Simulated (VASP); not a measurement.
# FeSn2F12 (a cell with a defect) in VASP: further runs

The runs below take FeSn2F12 (a cell with a defect) through single point, with PBE.

All numbers are computed with VASP 6.6.1; they aren't measurements. Logs are shortened: lines on timing, memory, paths and dates and some standing lists are left out, and cuts for length are marked.

### Step 1. The cell of the first run

The cell holds a defect, 15 atoms: a = 4.891 Å, b = 4.891 Å, c = 14.673 Å, α = 131.08°, β = 131.08°, γ = 71.68°.

### Step 2. Single point, PBE, collinear spin, ferromagnetic start

The input, INCAR:

```
SYSTEM = FeSn2F12
PREC = Accurate
ENCUT = 520
EDIFF = 1E-6
ISMEAR = 0
SIGMA = 0.01
LREAL = Auto
LASPH = .True.
NELM = 200
ALGO = Normal
ISIF = 2
LWAVE = .False.
LCHARG = .False.
ISPIN = 2
MAGMOM = 0 0 2 0 0 0 0 0 0 0 0 0 0 0 0
LORBIT = 11
LMAXMIX = 4
GGA = PE
NBANDS = 81
GGA_COMPAT = .False.
```

The input, KPOINTS:

```
regular mesh
0
Gamma
  3 3 1
  0 0 0
```

The input, POSCAR:

```
FeSn2F12
1.0
   -2.0250000000      2.0250000000      3.9650000000
    2.0250000000     -2.0250000000      3.9650000000
    6.0750000000      6.0750000000    -11.8950000000
Sn Fe F
2 1 12
Direct
    0.0000000000      0.0000000000      0.0000000000
    0.0000000000      0.0000000000      0.3333333300
    0.0000000000      0.0000000000      0.6666666700
    0.2370000000      0.2370000000      0.0000000000
    0.2370000000      0.2370000000      0.3333333300
    0.2370000000      0.2370000000      0.6666666700
    0.7630000000      0.7630000000      0.0000000000
    0.7630000000      0.7630000000      0.3333333300
    0.7630000000      0.7630000000      0.6666666700
    0.5000000000      0.0000000000      0.1666666700
    0.5000000000      0.0000000000      0.5000000000
    0.5000000000      0.0000000000      0.8333333300
    0.0000000000      0.5000000000      0.1666666700
    0.0000000000      0.5000000000      0.5000000000
    0.0000000000      0.5000000000      0.8333333300
```

Potentials or basis: VASP PAW PBE potentials, release 64 (Sn_d, Fe_sv, F).

The run is started by

```sh
$ cat potpaw_PBE.64/Sn_d/POTCAR potpaw_PBE.64/Fe_sv/POTCAR potpaw_PBE.64/F/POTCAR > POTCAR
$ mpirun -np 1 vasp_std > vasp.out
```

OUTCAR:

```text
SYSTEM = FeSn2F12
   PREC = Accurate
   ENCUT = 520
   EDIFF = 1E-6
   ISMEAR = 0
   LREAL = Auto
   LASPH = .True.
   NELM = 200
   ISIF = 2
   ISPIN = 2
   LORBIT = 11
   GGA = PE

 ion  position               nearest neighbor table
   1  0.000  0.000  0.000-   4 1.88   7 1.88  10 2.03  13 2.03  15 2.03  12 2.03
   2  0.000  0.000  0.333-   5 1.88   8 1.88  13 2.02  10 2.02  11 2.03  14 2.03
   3  0.000  0.000  0.667-   6 1.88   9 1.88  12 2.02  15 2.02  14 2.03  11 2.03
   4  0.237  0.237  0.000-   1 1.88
   5  0.237  0.237  0.333-   2 1.88
   6  0.237  0.237  0.667-   3 1.88
   7  0.763  0.763  0.000-   1 1.88
   8  0.763  0.763  0.333-   2 1.88
   9  0.763  0.763  0.667-   3 1.88
  10  0.500  0.000  0.167-   2 2.02   1 2.03
  11  0.500  0.000  0.500-   3 2.03   2 2.03
  12  0.500  0.000  0.833-   3 2.02   1 2.03
  13  0.000  0.500  0.167-   2 2.02   1 2.03
  14  0.000  0.500  0.500-   3 2.03   2 2.03
  15  0.000  0.500  0.833-   3 2.02   1 2.03

  LATTYP: Found a face centered orthorhombic cell.
 ALAT       =     5.7275649276
 B/A-ratio  =     1.3845325370
 C/A-ratio  =     3.0000000000

  Lattice vectors:

 A1 = (  -6.0750000000,  -6.0750000000,   3.9650000000)
 A2 = (  -4.0500000000,  -8.1000000000,   0.0000000000)
 A3 = (   2.0250000000,  -2.0250000000,   3.9650000000)

Analysis of symmetry for initial positions (statically):
=====================================================================
 Subroutine PRICEL returns:
 Original cell was already a primitive cell.

 Routine SETGRP: Setting up the symmetry group for a
 face centered orthorhombic supercell.

 Subroutine GETGRP returns: Found  8 space group operations
 (whereof  4 operations were pure point group operations)
 out of a pool of  8 trial point group operations.

The static configuration has the point symmetry C_2v.
 The point group associated with its full space group is D_2h.

Analysis of symmetry for dynamics (positions and initial velocities):
=====================================================================
 Subroutine PRICEL returns:
 Original cell was already a primitive cell.

 Routine SETGRP: Setting up the symmetry group for a
 face centered orthorhombic supercell.

 Subroutine GETGRP returns: Found  8 space group operations
 (whereof  4 operations were pure point group operations)
 out of a pool of  8 trial point group operations.

The dynamic configuration has the point symmetry C_2v.
 The point group associated with its full space group is D_2h.

Analysis of structural, dynamic, and magnetic symmetry:
=====================================================================
 Subroutine PRICEL returns:
 Original cell was already a primitive cell.

 Routine SETGRP: Setting up the symmetry group for a
 face centered orthorhombic supercell.

 Subroutine GETGRP returns: Found  8 space group operations
 (whereof  4 operations were pure point group operations)
 out of a pool of  8 trial point group operations.

The overall configuration has the point symmetry C_2v.
 The point group associated with its full space group is D_2h.

 Subroutine INISYM returns: Found  8 space group operations
 (whereof  4 operations are pure point group operations),
 and found     1 'primitive' translations

----------------------------------------------------------------------------------------

                                     Primitive cell

  volume of cell :     195.1077

  direct lattice vectors                    reciprocal lattice vectors
    -2.025000000  2.025000000  3.965000000    -0.000000000  0.246913580  0.126103405
     2.025000000 -2.025000000  3.965000000     0.246913580 -0.000000000  0.126103405
     6.075000000  6.075000000-11.895000000     0.082304527  0.082304527  0.000000000

  length of vectors
     4.891060723  4.891060723 14.673182170     0.277251483  0.277251483  0.116396178

  position of ions in fractional coordinates (direct lattice)
     0.000000000  0.000000000  0.000000000
     0.000000000  0.000000000  0.333333330
     0.000000000  0.000000000  0.666666670
     0.237000000  0.237000000  0.000000000
     0.237000000  0.237000000  0.333333330
     0.237000000  0.237000000  0.666666670
     0.763000000  0.763000000  0.000000000
[... 85 lines left out ...]
   POTIM  = 0.5000    time-step for ionic-motion
   TEBEG  =    0.0;   TEEND  =   0.0 temperature during run
   PSTRESS=    0.0 pullay stress
   NELECT =     128.0000    total number of electrons
   NUPDOWN=      -1.0000    fix difference up-down
   EMIN   =  10.00;   EMAX   =-10.00  energy-range for DOS
   EFERMI =   0.00;   METHOD = LEGACY
   ISMEAR =     0;   SIGMA  =   0.01  broadening in eV -4-tet -1-fermi 0-gaus
   EFERMI_NEDOS =   21; number of points for ismear=-14 and -15
   IALGO  =     38    algorithm
   IMIX   =      4    mixing-type and parameters
     AMIX     =   0.40;   BMIX     =  1.00
     AMIX_MAG =   1.60;   BMIX_MAG =  1.00
  volume/ion in A,a.u.               =      13.01        87.78
  Fermi-wavevector in a.u.,A,eV,Ry     =   1.422503  2.688142 27.531607  2.023516
  Thomas-Fermi vector in A             =   2.543200
   LORBIT       =     11    0 simple, 1 ext, 2 COOP (PROOUT), +10 PAW based schemes
   GGA     = PE    functional components
   LHFCALC =     F    Hartree Fock is set to
   AEXX    =    0.0000 exact exchange contribution
   IVDW    =     0    specifies the selected vdW correction
   LEPSILON=     F    determine dielectric tensor
   LRPA    =     F    only Hartree local field effects (RPA)
 spin polarized calculation
 Gauss-broadening in eV      SIGMA  =   0.01
  energy-cutoff  :      520.00
  volume of cell :      195.11
 maximum number of plane-waves:      5303
   NGX = 19   NGY = 19   NGZ = 55

 number of electron     128.0000023 magnetization       3.9995223

 Free energy of the ion-electron system (eV)
  ---------------------------------------------------
  ext. energy  EPLUGINS =         0.00000000
  ---------------------------------------------------
  free energy    TOTEN  =       -69.64227971 eV

  energy without entropy =      -69.64227971  energy(sigma->0) =      -69.64227971

 E-fermi :  -0.4163     XC(G=0):  -9.6132

 val. band max:       -0.5723712296   @ k =   0.3333   0.3333   0.0000
 cond. band min:      -0.0814707298   @ k =   0.3333   0.3333   0.0000
 fundamental gap:      0.4909004997
 Fermi energy:        -0.4162861188

 spin component 1

 k-point     1 :       0.0000    0.0000    0.0000
  band No.  band energies     occupation
      1     -90.9580      1.00000
      2     -56.8842      1.00000
      3     -56.8697      1.00000
      4     -56.8541      1.00000
      5     -22.6083      1.00000
      6     -22.5287      1.00000
[... 305 lines left out ...]
     75      11.0169      0.00000
     76      11.4082      0.00000
 Fermi energy:        -0.4162861188

 spin component 2

 k-point     1 :       0.0000    0.0000    0.0000
  band No.  band energies     occupation
      1     -86.8635      1.00000
      2     -53.3840      1.00000
      3     -52.6213      1.00000
      4     -52.6165      1.00000
      5     -22.5897      1.00000
      6     -22.5027      1.00000
[... 305 lines left out ...]
     75      11.0526      0.00000
     76      11.7172      0.00000
 [bands above 76 left out]

------------------------ aborting loop because EDIFF is reached ----------------------------------------

  FORCE on cell =-STRESS in cart. coord.  units (eV):
  Direction    XX          YY          ZZ          XY          YZ          ZX
  --------------------------------------------------------------------------------------
  -------------------------------------------------------------------------------------
  Total        3.1105261      3.1105261     -0.8283425      0.0395701      0.0000000      0.0000000
  in kB       25.5428844     25.5428844     -6.8021472      0.3249399      0.0000000      0.0000000
  external PRESSURE =      14.7612072 kB  Pullay stress =       0.0000000 kB

 VOLUME and BASIS-vectors are now :
 -----------------------------------------------------------------------------
  energy-cutoff  :      520.00
  volume of cell :      195.11
      direct lattice vectors                 reciprocal lattice vectors
    -2.025000000  2.025000000  3.965000000    -0.000000000  0.246913580  0.126103405
     2.025000000 -2.025000000  3.965000000     0.246913580 -0.000000000  0.126103405
     6.075000000  6.075000000-11.895000000     0.082304527  0.082304527  0.000000000

 POSITION                                       TOTAL-FORCE (eV/Angst)
 -----------------------------------------------------------------------------------
      0.00000      0.00000      0.00000        -0.061060     -0.061060      0.000000
      2.02500      2.02500     -3.96500         0.061060      0.061060      0.000000
      4.05000      4.05000     -7.93000        -0.000000      0.000000      0.000000
      0.00000      0.00000      1.87941        -0.012985     -0.012985      0.895315
      2.02500      2.02500     -2.08559         0.012985      0.012985      0.895315
      4.05000      4.05000     -6.05059        -0.000000      0.000000     -2.796100
      0.00000      0.00000      6.05059        -0.012985     -0.012985     -0.895315
      2.02500      2.02500      2.08559         0.012985      0.012985     -0.895315
      4.05000      4.05000     -1.87941        -0.000000      0.000000      2.796100
      0.00000      2.02500     -0.00000        -0.000000      0.000000      0.000000
      2.02500      4.05000     -3.96500         0.053211      1.561868      0.000000
      4.05000      6.07500     -7.93000        -0.053211     -1.561868      0.000000
      2.02500      0.00000     -0.00000        -0.000000      0.000000      0.000000
      4.05000      2.02500     -3.96500         1.561868      0.053211      0.000000
      6.07500      4.05000     -7.93000        -1.561868     -0.053211      0.000000
 -----------------------------------------------------------------------------------
    total drift:                                0.000365      0.000365     -0.000364

  FREE ENERGIE OF THE ION-ELECTRON SYSTEM (eV)
  ---------------------------------------------------
  free  energy   TOTEN  =       -69.6422797107 eV

  energy  without entropy=      -69.6422797107  energy(sigma->0) =      -69.64227971

 total charge

# of ion       s       p       d       tot
------------------------------------------
    1        0.842   1.025  10.421  12.288
    2        0.842   1.025  10.421  12.288
    3        2.112   6.018   5.135  13.265
    4        1.747   4.341   0.000   6.088
    5        1.747   4.341   0.000   6.088
    6        1.750   4.219   0.000   5.969
    7        1.747   4.341   0.000   6.088
    8        1.747   4.341   0.000   6.088
    9        1.750   4.219   0.000   5.969
   10        1.737   4.398   0.000   6.135
   11        1.737   4.350   0.000   6.087
   12        1.737   4.350   0.000   6.087
   13        1.737   4.398   0.000   6.135
   14        1.737   4.350   0.000   6.087
   15        1.737   4.350   0.000   6.087
--------------------------------------------------
tot         24.707  60.067  25.977 110.751

 magnetization (x)

# of ion       s       p       d       tot
------------------------------------------
    1        0.002   0.005   0.003   0.010
    2        0.002   0.005   0.003   0.010
    3        0.008   0.009   3.287   3.304
    4        0.000   0.003   0.000   0.003
    5        0.000   0.003   0.000   0.003
    6        0.001   0.097   0.000   0.098
    7        0.000   0.003   0.000   0.003
    8        0.000   0.003   0.000   0.003
    9        0.001   0.097   0.000   0.098
   10        0.000   0.001   0.000   0.001
   11        0.003   0.064   0.000   0.068
   12        0.003   0.064   0.000   0.068
   13        0.000   0.001   0.000   0.001
   14        0.003   0.064   0.000   0.068
   15        0.003   0.064   0.000   0.068
--------------------------------------------------
tot          0.027   0.486   3.293   3.806
```

It took 10 min on 1 thread of AMD EPYC 7R13 (Zen 3), shared host; peak memory 0.49 GiB.

Results:

```yaml
Free_energy: -69.6423 eV
Pressure: 1.5 GPa
Largest_force: 2.796 eV/Å
Band_gap_on_the_k_mesh: 0.49 eV
Net_moment: 4.00 μB per cell
Site_moments: Sn +0.01; Fe +3.30; F +0.00, +0.10, +0.07 (each value once) μB
Valence_electrons_inside_the_program's_atomic_spheres: Sn 12.29; Fe 13.27; F 6.09, 5.97, 6.13 (each value once)
```

Forces in eV/Å, atoms in the order of the input:
```
Sn  -0.061 -0.061  0.000
Sn   0.061  0.061  0.000
Fe   0.000  0.000  0.000
F   -0.013 -0.013  0.895
F    0.013  0.013  0.895
F    0.000  0.000 -2.796
F   -0.013 -0.013 -0.895
F    0.013  0.013 -0.895
F    0.000  0.000  2.796
F    0.000  0.000  0.000
F    0.053  1.562  0.000
F   -0.053 -1.562  0.000
F    0.000  0.000  0.000
F    1.562  0.053  0.000
F   -1.562 -0.053  0.000
```

Levels at points of the mesh, in eV from the valence-band top:
Spin up:
| k point | band 63 | band 64 | band 65 | band 66 | band 67 | band 68 | band 69 | band 70 |
| --- | --- | --- | --- | --- | --- | --- | --- | --- |
| (0.00, 0.00, 0.00) | -0.35 | -0.27 | -0.18 | -0.07 | 0.52 | 4.29 | 6.61 | 8.59 |
Spin down:
```tsv
k point	band 59	band 60	band 61	band 62	band 63	band 64	band 65	band 66
(0.00, 0.00, 0.00)	-0.27	-0.26	-0.22	-0.17	1.12	1.22	1.36	2.14
```

Caveat: the k points lie up to 0.58 Å⁻¹ apart; spin-orbit coupling is left out, which moves the levels of the heavy elements.

### Step 3. Single point, PBE, collinear spin, ferromagnetic start

The input, INCAR:

```
SYSTEM = FeSn2F12
PREC     = Accurate       ! precision mode
ENCUT    = 520            ! plane-wave cutoff, eV
EDIFF    = 1E-6           ! SCF threshold, eV
ISMEAR   = 0              ! smearing method
SIGMA    = 0.01           ! smearing width, eV
LREAL    = Auto         
LASPH    = .TRUE.         ! aspherical terms in the spheres
NELM     = 200            ! most SCF steps
ALGO     = Normal         ! electronic algorithm
ISIF     = 2              ! what is computed and relaxed
LWAVE    = .FALSE.        ! write WAVECAR
LCHARG   = .FALSE.        ! write CHGCAR
ISPIN    = 2              ! spin polarisation
MAGMOM   = 0 0 4 0 0 0 0 0 0 0 0 0 0 0 0 ! initial moments
LORBIT   = 11             ! projections on sites
LMAXMIX  = 4              ! l up to which the mixer works
GGA      = PE             ! functional
ISYM     = 0            
NBANDS   = 81             ! bands
GGA_COMPAT= .FALSE.
```

The input, KPOINTS:

```
regular mesh
0
G
  3 3 1
  0 0 0
```

POSCAR is that of step 2.

Potentials or basis: VASP PAW PBE potentials, release 64 (Sn_d, Fe_sv, F).

The run is started by

```sh
$ cat potpaw_PBE.64/Sn_d/POTCAR potpaw_PBE.64/Fe_sv/POTCAR potpaw_PBE.64/F/POTCAR > POTCAR
$ mpirun -np 1 vasp_std > vasp.out
```

Wall time 10 min (1 thread of Intel Xeon Platinum 8259CL at 2.50GHz (Skylake/Cascade Lake), shared host); peak memory 0.54 GiB.

Results (log left out):

```
Free energy                                           : -69.6423 eV
Pressure                                              : 1.5 GPa
Largest force                                         : 2.799 eV/Å
Band gap on the k mesh                                : 0.49 eV
Net moment                                            : 4.00 μB per cell
Site moments                                          : Sn +0.01; Fe +3.30; F +0.00, +0.10, +0.07 (each value once) μB
Valence electrons inside the program's atomic spheres : Sn 12.29; Fe 13.27; F 6.09, 5.97, 6.13 (each value once)
```

Forces in eV/Å, atoms in the order of the input:
```
Sn  -0.062 -0.062 -0.001
Sn   0.059  0.059  0.012
Fe  -0.001 -0.001  0.001
F   -0.014 -0.014  0.895
F    0.013  0.013  0.895
F    0.001  0.001 -2.799
F   -0.012 -0.012 -0.897
F    0.013  0.013 -0.893
F    0.001  0.001  2.793
F    0.000  0.000  0.001
F    0.054  1.562 -0.001
F   -0.053 -1.562 -0.003
F    0.000  0.000  0.001
F    1.562  0.054 -0.001
F   -1.562 -0.053 -0.003
```

Stress tensor (GPa, compression positive):
```
 2.54  0.03  0.00
 0.03  2.54  0.00
 0.00  0.00 -0.69
```

Levels at points of the mesh, in eV from the valence-band top:
Spin up:
| k point | band 62 | band 63 | band 64 | band 65 | band 66 | band 67 | band 68 | band 69 | band 70 | band 71 |
| --- | --- | --- | --- | --- | --- | --- | --- | --- | --- | --- |
| (0.00, 0.00, 0.00) | -0.53 | -0.35 | -0.27 | -0.18 | -0.07 | 0.52 | 4.29 | 6.61 | 8.59 | 10.07 |
Spin down:
```csv
k point,band 60,band 61,band 62,band 63,band 64,band 65
"(0.00, 0.00, 0.00)",-0.26,-0.22,-0.17,1.12,1.22,1.36
```

Caveat: the k points lie up to 0.58 Å⁻¹ apart; spin-orbit coupling is left out, which moves the levels of the heavy elements.
